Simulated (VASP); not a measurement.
# SrIr3 (Pm-3m) in VASP: relaxation of cell and atoms with PBE

Aim: the relaxation of cell and atoms of SrIr3 with PBE.

Program: VASP 6.6.1. These are calculated values, not measurements. Logs are shortened: lines on timing, memory, paths and dates and some standing lists are left out, and cuts for length are marked.

## (1) The cell of the first run

It takes space group Pm-3m (No. 221, cubic). Conventional cell: a = 4.144 Å, b = 4.144 Å, c = 4.144 Å, α = 90.00°, β = 90.00°, γ = 90.00°. Within 3.9 Å of Sr (site symmetry m-3m) lie 12 Ir at 2.93 Å. Within 3.9 Å of Ir (site symmetry 4/mmm) lie 4 Sr at 2.93 Å and 8 Ir at 2.93 Å.

## (2) Relaxation of cell and atoms, PBE

INCAR reads:

```
SYSTEM = SrIr3
PREC     = Accurate       ! precision mode
ENCUT    = 600            ! plane-wave cutoff, eV
EDIFF    = 1E-6           ! SCF threshold, eV
ISMEAR   = 0              ! smearing method
SIGMA    = 0.1            ! smearing width, eV
LREAL    = .FALSE.        ! projectors in reciprocal space
LASPH    = .TRUE.         ! aspherical terms in the spheres
NELM     = 100            ! most SCF steps
ALGO     = Fast           ! electronic algorithm
ISIF     = 3              ! what is computed and relaxed
LWAVE    = .FALSE.        ! write WAVECAR
LCHARG   = .FALSE.        ! write CHGCAR
GGA      = PE             ! functional
IBRION   = 2              ! ionic algorithm
NSW      = 100            ! ionic steps
EDIFFG   = -0.01          ! ionic threshold
```

KPOINTS reads:

```
regular mesh
0
G
  12 12 12
  0 0 0
```

POSCAR reads:

```
SrIr3
1.0
    4.1443075111      0.0000000000      0.0000000000
    0.0000000000      4.1443075111      0.0000000000
    0.0000000000      0.0000000000      4.1443075111
Sr Ir
1 3
Direct
    0.0000000000      0.0000000000      0.0000000000
    0.0000000000      0.5000000000      0.5000000000
    0.5000000000      0.0000000000      0.5000000000
    0.5000000000      0.5000000000      0.0000000000
```

Potentials or basis: VASP PAW PBE potentials, release 64 (Sr_sv, Ir).

Command:

```bash
$ cat potpaw_PBE.64/Sr_sv/POTCAR potpaw_PBE.64/Ir/POTCAR > POTCAR
$ mpirun -np 1 vasp_std > vasp.out
```

OUTCAR:

```text
SYSTEM = SrIr3
   PREC = Accurate
   ENCUT = 600
   EDIFF = 1E-6
   ISMEAR = 0
   LREAL = .FALSE.
   LASPH = .TRUE.
   NELM = 100
   ISIF = 3
   GGA = PE
   IBRION = 2
   NSW = 100
   EDIFFG = -0.01

 ion  position               nearest neighbor table
   1  0.000  0.000  0.000-   2 2.93   3 2.93   4 2.93   2 2.93   3 2.93   2 2.93   4 2.93   2 2.93
                             3 2.93   4 2.93   3 2.93   4 2.93
   2  0.000  0.500  0.500-   1 2.93   3 2.93   4 2.93   1 2.93   4 2.93   1 2.93   3 2.93   1 2.93
                             3 2.93   4 2.93   4 2.93   3 2.93
   3  0.500  0.000  0.500-   1 2.93   2 2.93   4 2.93   1 2.93   4 2.93   2 2.93   4 2.93   4 2.93
                             1 2.93   2 2.93   1 2.93   2 2.93
   4  0.500  0.500  0.000-   1 2.93   2 2.93   3 2.93   2 2.93   3 2.93   1 2.93   3 2.93   3 2.93
                             1 2.93   2 2.93   2 2.93   1 2.93

  LATTYP: Found a simple cubic cell.
 ALAT       =     4.1443075111

  Lattice vectors:

 A1 = (   4.1443075111,   0.0000000000,   0.0000000000)
 A2 = (   0.0000000000,   4.1443075111,   0.0000000000)
 A3 = (   0.0000000000,   0.0000000000,   4.1443075111)

Analysis of symmetry for initial positions (statically):
=====================================================================
 Subroutine PRICEL returns:
 Original cell was already a primitive cell.

 Routine SETGRP: Setting up the symmetry group for a
 simple cubic supercell.

 Subroutine GETGRP returns: Found 48 space group operations
 (whereof 48 operations were pure point group operations)
 out of a pool of 48 trial point group operations.

The static configuration has the point symmetry O_h .

Analysis of symmetry for dynamics (positions and initial velocities):
=====================================================================
 Subroutine PRICEL returns:
 Original cell was already a primitive cell.

 Routine SETGRP: Setting up the symmetry group for a
 simple cubic supercell.

 Subroutine GETGRP returns: Found 48 space group operations
 (whereof 48 operations were pure point group operations)
 out of a pool of 48 trial point group operations.

The dynamic configuration has the point symmetry O_h .

 Subroutine INISYM returns: Found 48 space group operations
 (whereof 48 operations are pure point group operations),
 and found     1 'primitive' translations

----------------------------------------------------------------------------------------

                                     Primitive cell

  volume of cell :      71.1797

  direct lattice vectors                    reciprocal lattice vectors
     4.144307511  0.000000000  0.000000000     0.241294836  0.000000000  0.000000000
     0.000000000  4.144307511  0.000000000     0.000000000  0.241294836  0.000000000
     0.000000000  0.000000000  4.144307511     0.000000000  0.000000000  0.241294836

  length of vectors
     4.144307511  4.144307511  4.144307511     0.241294836  0.241294836  0.241294836

  position of ions in fractional coordinates (direct lattice)
     0.000000000  0.000000000  0.000000000
     0.000000000  0.500000000  0.500000000
     0.500000000  0.000000000  0.500000000
     0.500000000  0.500000000  0.000000000

  ion indices of the primitive-cell ions
   primitive index   ion index
                 1           1
                 2           2
                 3           3
                 4           4

----------------------------------------------------------------------------------------

 KPOINTS: regular mesh

Automatic generation of k-mesh.
 Grid dimensions read from file:
 generate k-points for:   12   12   12

 Generating k-lattice:

  Cartesian coordinates                     Fractional coordinates (reciprocal lattice)
     0.020107903  0.000000000  0.000000000     0.083333333  0.000000000  0.000000000
     0.000000000  0.020107903  0.000000000     0.000000000  0.083333333  0.000000000
     0.000000000  0.000000000  0.020107903     0.000000000  0.000000000  0.083333333

  Length of vectors
     0.020107903  0.020107903  0.020107903

  Shift w.r.t. Gamma in fractional coordinates (k-lattice)
     0.000000000  0.000000000  0.000000000

 Subroutine IBZKPT returns following result:
 ===========================================

 Found     84 irreducible k-points:

 Following reciprocal coordinates:
            Coordinates               Weight
  0.000000  0.000000  0.000000      1.000000
  0.083333  0.000000  0.000000      6.000000
  0.166667  0.000000  0.000000      6.000000
  0.250000  0.000000  0.000000      6.000000
  0.333333  0.000000  0.000000      6.000000
  0.416667  0.000000  0.000000      6.000000
[... 16 lines left out ...]
  0.333333  0.333333  0.000000     12.000000
  0.416667  0.333333  0.000000     24.000000
 [... further k-points ...]
   k-points           NKPTS =     84   k-points in BZ     NKDIM =     84   number of bands    NBANDS=     22
   number of dos      NEDOS =    301   number of ions     NIONS =      4
   total plane-waves  NPLWV =  46656
   dimension x,y,z NGX =    36 NGY =   36 NGZ =   36
   dimension x,y,z NGXF=    72 NGYF=   72 NGZF=   72
   ions per type =               1   3
   NGX,Y,Z   is equivalent  to a cutoff of  14.44, 14.44, 14.44 a.u.
   NGXF,Y,Z  is equivalent  to a cutoff of  28.88, 28.88, 28.88 a.u.
 SYSTEM =  SrIr3
   PREC   = accura    normal or accurate (medium, high low for compatibility)
   ISTART =      0    job   : 0-new  1-cont  2-samecut
   ICHARG =      2    charge: 1-file 2-atom 10-const
   ISPIN  =      1    spin polarized calculation?
   LNONCOLLINEAR =      F non collinear calculations
   LSORBIT =      F    spin-orbit coupling
   LASPH  =      T    aspherical Exc in radial PAW
   ENCUT  =  600.0 eV  44.10 Ry    6.64 a.u.   8.28  8.28  8.28*2*pi/ulx,y,z
   NELM   =    100;   NELMIN=  2; NELMDL= -5     # of ELM steps
   EDIFF  = 0.1E-05   stopping-criterion for ELM
   LREAL  =      F    real-space projection
   EDIFFG = -.1E-01   stopping-criterion for IOM
   NSW    =    100    number of steps for IOM
   IBRION =      2    ionic relax: 0-MD 1-quasi-New 2-CG
   NFREE  =      1    steps in history (QN), initial steepest desc. (CG)
   ISIF   =      3    stress and relaxation
   ISYM   =      2    0-nonsym 1-usesym 2-fastsym
   POTIM  = 0.5000    time-step for ionic-motion
   TEBEG  =    0.0;   TEEND  =   0.0 temperature during run
   PSTRESS=    0.0 pullay stress
   NELECT =      37.0000    total number of electrons
   NUPDOWN=      -1.0000    fix difference up-down
   EMIN   =  10.00;   EMAX   =-10.00  energy-range for DOS
   EFERMI =   0.00;   METHOD = LEGACY
   ISMEAR =     0;   SIGMA  =   0.10  broadening in eV -4-tet -1-fermi 0-gaus
   EFERMI_NEDOS =   21; number of points for ismear=-14 and -15
   IALGO  =     68    algorithm
   IMIX   =      4    mixing-type and parameters
     AMIX     =   0.40;   BMIX     =  1.00
     AMIX_MAG =   1.60;   BMIX_MAG =  1.00
  volume/ion in A,a.u.               =      17.79       120.09
  Fermi-wavevector in a.u.,A,eV,Ry     =   1.316306  2.487457 23.574280  1.732661
  Thomas-Fermi vector in A             =   2.446427
   LORBIT       =      0    0 simple, 1 ext, 2 COOP (PROOUT), +10 PAW based schemes
   GGA     = PE    functional components
   LHFCALC =     F    Hartree Fock is set to
   AEXX    =    0.0000 exact exchange contribution
   IVDW    =     0    specifies the selected vdW correction
   LEPSILON=     F    determine dielectric tensor
   LRPA    =     F    only Hartree local field effects (RPA)
 conjugate gradient relaxation of ions
 non-spin polarized calculation
 RMM-DIIS sequential band-by-band and
 Gauss-broadening in eV      SIGMA  =   0.10
  energy-cutoff  :      600.00
  volume of cell :       71.18
 maximum number of plane-waves:      2408
 NGX is ok and might be reduce to    36

--------------------------------------- Ionic step        1  -------------------------------------------

 number of electron      37.0000004 magnetization

 Free energy of the ion-electron system (eV)
  ---------------------------------------------------
  ext. energy  EPLUGINS =         0.00000000
  ---------------------------------------------------
  free energy    TOTEN  =       -26.30311220 eV

  energy without entropy =      -26.28423564  energy(sigma->0) =      -26.29367392

------------------------ aborting loop because EDIFF is reached ----------------------------------------

  FORCE on cell =-STRESS in cart. coord.  units (eV):
  Direction    XX          YY          ZZ          XY          YZ          ZX
  --------------------------------------------------------------------------------------
  -------------------------------------------------------------------------------------
  Total       -0.5374707     -0.5374707     -0.5374707     -0.0000000      0.0000000     -0.0000000
  in kB      -12.0978861    -12.0978861    -12.0978861     -0.0000000      0.0000000     -0.0000000
  external PRESSURE =     -12.0978861 kB  Pullay stress =       0.0000000 kB
[... 61 lines left out ...]
  energy  without entropy=      -26.2820487873  energy(sigma->0) =      -26.29117476

--------------------------------------- Ionic step        3  -------------------------------------------

 number of electron      37.0000003 magnetization

 Free energy of the ion-electron system (eV)
  ---------------------------------------------------
  ext. energy  EPLUGINS =         0.00000000
  ---------------------------------------------------
  free energy    TOTEN  =       -26.30525525 eV

  energy without entropy =      -26.28663348  energy(sigma->0) =      -26.29594437

 E-fermi :   6.2734     XC(G=0): -12.4134

 val. band max:        6.2621547194   @ k =   0.2500   0.1667   0.0000
 cond. band min:       6.2760204714   @ k =   0.5000   0.1667   0.0833
 fundamental gap:      0.0138657520
 Fermi energy:         6.2733618596

 k-point     1 :       0.0000    0.0000    0.0000
  band No.  band energies     occupation
      1     -26.4387      2.00000
      2      -8.7262      2.00000
      3      -8.7262      2.00000
      4      -8.7262      2.00000
      5      -1.1427      2.00000
      6       1.6575      2.00000
[... 574 lines left out ...]
      6       2.7496      2.00000
[... 14 lines left out ...]
     21       6.6594      0.00000
     22       9.2876      0.00000

 [... further k-points ...]

------------------------ aborting loop because EDIFF is reached ----------------------------------------

  FORCE on cell =-STRESS in cart. coord.  units (eV):
  Direction    XX          YY          ZZ          XY          YZ          ZX
  --------------------------------------------------------------------------------------
  -------------------------------------------------------------------------------------
  Total       -0.0017846     -0.0017846     -0.0017846     -0.0000000      0.0000000     -0.0000000
  in kB       -0.0404831     -0.0404831     -0.0404831     -0.0000000      0.0000000     -0.0000000
  external PRESSURE =      -0.0404831 kB  Pullay stress =       0.0000000 kB
[... 19 lines left out ...]
  FREE ENERGIE OF THE ION-ELECTRON SYSTEM (eV)
  ---------------------------------------------------
  free  energy   TOTEN  =       -26.3052552496 eV

  energy  without entropy=      -26.2866334839  energy(sigma->0) =      -26.29594437

 reached required accuracy - stopping structural energy minimisation
```

It took 4.2 min on 1 thread of Intel Xeon Platinum 8488C (Sapphire Rapids), shared host; peak memory 0.33 GiB.

What came out:

```
Free energy                           : -26.3053 eV
Relaxed volume                        : 17.66 Å³/atom
Relaxed cell                          : a = 4.134 Å, b = 4.134 Å, c = 4.134 Å, α = 90.00°, β = 90.00°, γ = 90.00°
Space group after relaxing (to 0.1 Å) : Pm-3m (No. 221)
Energy gained by relaxing             : 0.5 meV/atom
Ionic steps                           : 3
Pressure after relaxing               : 0.0 GPa
Band gap on the k mesh                : zero (an odd number of electrons rules out a gap without spin polarisation)
```

Step by step:
```tsv
step	energy change (eV)	largest force (eV/Å)	pressure (GPa)	volume (Å³)
1	0.0000	0.0000	-1.21	71.18
2	0.0028	0.0000	1.95	69.80
3	-0.0021	0.0000	0.00	70.63
```

Final structure:
```yaml
crystal:
  lattice:
    - [4.13358, 0.00000, 0.00000]
    - [0.00000, 4.13358, 0.00000]
    - [0.00000, 0.00000, 4.13358]
  atoms:
    - { symbol: Sr, position: [0.00000, 0.00000, 0.00000] }
    - { symbol: Ir, position: [0.00000, 0.50000, 0.50000] }
    - { symbol: Ir, position: [0.50000, 0.00000, 0.50000] }
    - { symbol: Ir, position: [0.50000, 0.50000, 0.00000] }
```

Levels at points of the mesh, in eV from the Fermi level:
```csv
k point,band 17,band 18,band 19,band 20,band 21,band 22
"(0.00, 0.00, 0.00)",1.21,1.60,1.60,1.60,3.79,3.79
"(0.50, 0.00, 0.00)",-0.75,-0.50,-0.50,0.39,1.60,4.07
"(0.50, 0.50, 0.00)",-1.01,-1.01,-0.39,-0.30,0.43,3.02
"(0.50, 0.50, 0.50)",0.09,1.21,1.21,1.21,2.84,2.84
```

Caveat: spin-orbit coupling is left out, which moves the levels of the heavy elements.
